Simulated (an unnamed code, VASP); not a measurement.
# LiMgCl2: VASP beside the unnamed code

```
Li Mg Cl
1.0
     0.00000    0.00000    4.09397
     4.84273    0.00000    0.00000
     0.00000    9.68546    0.00000
Li Mg Cl
2 2 4
Direct
  0.50000 0.50000 0.25000
  0.50000 0.50000 0.75000
  0.00000 0.00000 0.00000
  0.00000 0.00000 0.50000
  0.26019 0.00000 0.25000
  0.26019 0.00000 0.75000
  0.73981 0.50000 0.00000
  0.73981 0.50000 0.50000
```

Alike in both runs: task single point; functional PBE; k mesh 6 × 4 × 2; occupations gaussian, width 0.2 eV; no spin polarisation.

```csv
,VASP,unnamed code
version,VASP 6.6.1,unnamed code
potentials or method,"VASP PAW PBE potentials, release 64 (Li_sv, Mg, Cl), cutoff 520 eV","scalar-relativistic, plane waves, PAW"
valence electrons in the cell,38,54
```

```tsv
	VASP	unnamed code	unnamed code less VASP
gap on the k mesh at the Fermi level (eV)	none	none	-
rms of the force components (eV/Å)	0.003	0.001	-0.0017
```

Atom by atom the forces differ by 0.002 eV/Å (rms over components). A gap of «none» marks a metal or a gap that the smearing closes. With one functional, cell and mesh, what is left measures potentials, basis and numerics. VASP's potentials hold 38 valence electrons a cell and the unnamed code's 54, so a difference there can come from the potentials and not from the codes.

Noted on VASP's run: the cutoff is under 1.25 times that of the potentials, so the pressure is a little rough.

How long it took:

|  | VASP | unnamed code |
| --- | --- | --- |
| wall time | not given | 9.9 s |
| run on | 1 core | 1 thread |
| processor | AMD EPYC 7R13 (Zen 3) | Arm Neoverse V2 |
| launch command | `mpirun -np 1 vasp_std > vasp.out` | `dft run input.yaml --threads 1 --pin off --max-ram 2560MiB --backend cpu --events-out ev --progress --plain --runs-dir out` |

Each time is that of a single run on a host shared with other jobs, which can slow it. A run may also have computed things that aren't shown. The unnamed code was a development build.
